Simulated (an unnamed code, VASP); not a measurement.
**One calculation of GaP, two programs**

```xyz
2
Lattice="0.0000 2.7732 2.7732 2.7525 0.0206 2.7525 2.7525 2.7525 0.0206" Properties=species:S:1:pos:R:3 pbc="T T T"
Ga    0.0000    0.0000    0.0000
P     4.1288    4.1598    4.1598
```

Change from the starting cell: strain +0.0150 x Voigt [0, 0, 0, 1, 0, 0], atoms carried along.

Alike in both runs: task single point; functional PBE; k mesh 8 × 8 × 8; occupations gaussian, width 0.05 eV; no spin polarisation.

|  | VASP | unnamed code |
| --- | --- | --- |
| version | VASP 6.6.1 | unnamed code |
| potentials or method | VASP PAW PBE potentials, release 64 (Ga_d, P), cutoff 500 eV | scalar-relativistic, plane waves, PAW |
| valence electrons in the cell | 18 | 18 |

The unnamed code gave:

* gap on the k mesh at the Fermi level (eV): 1.50
* least direct gap on the mesh (eV): 1.55
* pressure (GPa): 0.1
* traceless stress, the component that is largest in VASP (GPa): -1.25
* rms of the force components (eV/Å): 0.058

Q: Estimate VASP's values.

A: gap on the k mesh at the Fermi level (eV): 1.50; least direct gap on the mesh (eV): 1.55; pressure (GPa): 0.0; traceless stress, the component that is largest in VASP (GPa): -1.24; rms of the force components (eV/Å): 0.057.

Atom by atom the forces differ by 0.001 eV/Å (rms over components).

How long it took:

- unnamed code: 10 s of wall time on 1 thread of an Intel Xeon Platinum 8259CL (Skylake/Cascade Lake), started by `dft run input.yaml --threads 1 --pin off --max-ram 2560MiB --backend cpu --events-out ev --progress --plain --runs-dir out`.

Each time is that of a single run on a shared host, so it is rough. A run may also have computed things that aren't shown. The unnamed code was a development build. These times show the scale of the cost.
